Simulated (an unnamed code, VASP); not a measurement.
**CdS in VASP and in the unnamed code**

```xyz
2
Lattice="0.0000 2.9200 2.9200 2.9200 0.0000 2.9200 2.9200 2.9200 0.0000" Properties=species:S:1:pos:R:3 pbc="T T T"
Cd    0.0000    0.0000    0.0000
S     1.4600    1.4600    1.4600
```

Alike in both runs: task relaxation of cell and atoms; functional PBE; dispersion D3(BJ); k mesh 8 × 8 × 8; occupations gaussian, width 0.02 eV; no spin polarisation.

|  | VASP | unnamed code |
| --- | --- | --- |
| version | VASP 6.6.1 | unnamed code |
| potentials or method | VASP PAW PBE potentials, release 64 (Cd, S) | scalar-relativistic, plane waves, PAW |
| plane-wave cutoff (eV) | 500 | 420 |
| valence electrons in the cell | 18 | 26 |

|  | VASP | unnamed code | unnamed code less VASP |
| --- | --- | --- | --- |
| gap on the k mesh at the Fermi level, each at its own relaxed structure (eV) | 1.11 | 1.12 | +0.008 |
| relaxed volume (Å³/atom) | 25.21 | 25.06 | -0.143 |
| relaxed length of the cell vector where the two differ most in proportion (Å) | 4.147 | 4.139 | -0.0079 |

VASP's potentials hold 18 valence electrons a cell and the unnamed code's 26, so a difference there can come from the potentials and not from the codes.

Cost of the runs:

- unnamed code: 1.8 s of wall time on 4 threads of an Intel Xeon 6975P-C (Granite Rapids), started by `dft run input.yaml --threads 4 --pin off --max-ram 10240MiB --backend cpu --events-out ev --progress --plain --runs-dir out`.

Each run was timed once on a shared host, so it is rough. The unnamed code's time covers its whole relaxation, of 3 steps. The unnamed code was a development build.
